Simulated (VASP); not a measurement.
**MgO2: single point with PBEsol**

MgO2:

```
Mg O
1.0
     4.82861    0.00000    0.00000
     0.00000    4.82861    0.00000
     0.00000    0.00000    4.82861
Mg O
4 8
Direct
  0.00000 0.00000 0.00000
  0.50000 0.00000 0.50000
  0.50000 0.50000 0.00000
  0.00000 0.50000 0.50000
  0.58942 0.91058 0.08942
  0.91058 0.08942 0.58942
  0.08942 0.58942 0.91058
  0.41058 0.41058 0.41058
  0.58942 0.58942 0.58942
  0.91058 0.41058 0.08942
  0.08942 0.91058 0.41058
  0.41058 0.08942 0.91058
```

| Property | Result |
| --- | --- |
| Program | VASP 6.6.1 |
| Task | single point |
| Functional | PBEsol |
| Potentials or basis | VASP PAW PBE potentials, release 64 (Mg, O) |
| Cutoff | 600 eV |
| k mesh | 6 × 6 × 6 |
| Occupations | fermi-dirac, width 0.02 eV |
| Spin | no spin polarisation |

The pressure is 0.1 GPa and the largest force is 0.189 eV/Å. The band gap on the k mesh is 3.85 eV (least direct gap 3.98 eV).

Forces on the atoms (eV/Å):
```
Mg   0.000  0.000  0.000
Mg   0.000  0.000  0.000
Mg   0.000  0.000  0.000
Mg   0.000  0.000  0.000
O   -0.109  0.109 -0.109
O    0.109 -0.109 -0.109
O   -0.109 -0.109  0.109
O    0.109  0.109  0.109
O   -0.109 -0.109 -0.109
O    0.109  0.109 -0.109
O   -0.109  0.109  0.109
O    0.109 -0.109  0.109
```

Levels at points of the mesh, in eV from the valence-band top:
```csv
k point,band 26,band 27,band 28,band 29,band 30,band 31
"(0.00, 0.00, 0.00)",-0.50,0.00,0.00,4.48,4.50,4.50
"(0.50, 0.00, 0.00)",-0.73,-0.12,-0.12,3.91,3.91,4.35
"(0.50, 0.50, 0.00)",-0.50,-0.50,-0.50,4.12,4.12,4.12
"(0.50, 0.50, 0.50)",-0.57,-0.57,-0.57,4.42,4.42,4.42
```

Run time: 2.2 min on 1 thread of Intel Xeon 8481C (shared host), peak memory 0.29 GiB.

Caveat: the PAW data sets were made with another functional, which shifts forces and pressure a little. A k mesh can miss the band edges.
